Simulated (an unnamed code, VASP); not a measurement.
**One calculation of TlCl, two programs**

```
Tl Cl
1.0
     3.90000    0.00000    0.00000
     0.00000    3.90000    0.00000
     0.00000    0.00000    3.90000
Tl Cl
1 1
Direct
  0.00000 0.00000 0.00000
  0.50000 0.50000 0.50000
```

Alike in both runs: task single point; functional PBE; k mesh 8 × 8 × 8; occupations fermi-dirac, width 0.1 eV; no spin polarisation.

|  | VASP | unnamed code |
| --- | --- | --- |
| version | VASP 6.6.1 | unnamed-code development build |
| potentials or method | VASP PAW PBE potentials, release 64 (Tl_d, Cl), cutoff 500 eV | plane waves, PAW datasets (generated hard set |
| valence electrons in the cell | 20 | 28 |

|  | VASP | unnamed code | unnamed code less VASP |
| --- | --- | --- | --- |
| gap on the k mesh at the Fermi level (eV) | 2.20 | 2.20 | -0.001 |

VASP's potentials hold 20 valence electrons a cell and the unnamed code's 28, so a difference there can come from the potentials and not from the codes.

Neither program's run includes spin-orbit coupling.

The command was `mpirun -np 1 vasp_std > vasp.out`.
